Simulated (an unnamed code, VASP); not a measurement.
**One calculation of Sb, two programs**

```
Sb
1.0
     2.14725    1.23971    3.65476
    -2.14725    1.23971    3.65476
     0.00000   -2.47943    3.65476
Sb
2
Direct
  0.23588 0.23588 0.23588
  0.76412 0.76412 0.76412
```

Alike in both runs: functional LDA; k mesh 12 × 12 × 12; occupations gaussian, width 0.1 eV; no spin polarisation.

The unnamed code relaxed the structure, and its values are those at the end. VASP's run is a single point on that final structure, the one shown.

|  | VASP | unnamed code |
| --- | --- | --- |
| version | VASP 6.6.1 | unnamed code |
| potentials or method | VASP PAW LDA potentials, release 64 (Sb_d_GW), cutoff 500 eV | scalar-relativistic, plane waves, PAW |
| valence electrons in the cell | 30 | 30 |

VASP gave:

```
gap on the k mesh at the Fermi level (eV) : none
pressure (GPa)                            : 0.0
rms of the force components (eV/Å)        : 0.008
```

Task: What did the unnamed code give for the same quantities?

Result: gap on the k mesh at the Fermi level (eV): none; pressure (GPa): 0.0; rms of the force components (eV/Å): 0.000.

LDA's correlation is that of Perdew and Zunger in VASP and of Perdew and Wang (1992) in the unnamed code. A gap of «none» marks a metal or a gap that the smearing closes.

Neither program's run includes spin-orbit coupling.

Cost of the runs:

|  | unnamed code | VASP |
| --- | --- | --- |
| wall time | 29 s | not given |
| run on | 2 threads | 1 core |
| processor | Intel Xeon 6975P-C (Granite Rapids) | AMD EPYC 7R43 (Zen 3) |
| launch command | `dft run input.yaml --threads 2 --pin off --max-ram 5120MiB --backend cpu --events-out ev --progress --plain --runs-dir out` | `mpirun -np 1 vasp_std > vasp.out` |

Each run was timed once on a host shared with other jobs, which can slow it. The unnamed code's time covers its whole relaxation, of 7 steps. The unnamed code was a development build.
